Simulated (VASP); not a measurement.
Write the native input for VASP 6.6.1 that does the following.

```yaml
Task: single point
Functional: LDA
Potentials_or_basis: VASP PAW LDA potentials, release 64 (Ti_sv, C)
Cutoff: 520 eV
k_mesh: 26 × 26 × 26
Occupations: fermi-dirac, width 0.15 eV
Spin: no spin polarisation
Dipole_correction: no
Further_INCAR_settings: ALGO = Normal; EDIFF = 1e-06; NBANDS = 15
```

The structure of TiC lies in POSCAR:

```
TiC
1.0
    0.0000000000      2.1657188437      2.1657188437
    2.1657188437      0.0000000000      2.1657188437
    2.1657188437      2.1657188437      0.0000000000
Ti C
1 1
Direct
    0.0000000000      0.0000000000      0.0000000000
    0.5023087023      0.5023087023      0.4976912977
```

These files were run (other wordings do the same):

INCAR

```
PREC = Accurate
ENCUT = 520
EDIFF = 1E-6
ISMEAR = -1
SIGMA = 0.15
LREAL = F
LASPH = T
NELM = 80
ALGO = Normal
ISIF = 2
LWAVE = F
LCHARG = F
GGA = CA
NBANDS = 15
```

KPOINTS

```
regular mesh
0
Gamma
  26 26 26
```

Potentials or basis: VASP PAW LDA potentials, release 64 (Ti_sv, C).

Launch:

```console
$ cat potpaw_LDA.64/Ti_sv/POTCAR potpaw_LDA.64/C/POTCAR > POTCAR
$ mpirun -np 1 vasp_std > vasp.out
```

Results of the run:

```yaml
Pressure: -11.9 GPa
Largest_force: 0.090 eV/Å
Band_gap_on_the_k_mesh: zero (bands 8 and 9 overlap by 1.05 eV)
```

Caveat: the cell stands under tension.

Run time: 3.6 min on 1 thread of Intel Xeon 8481C, on a shared host, peak memory 0.49 GiB.
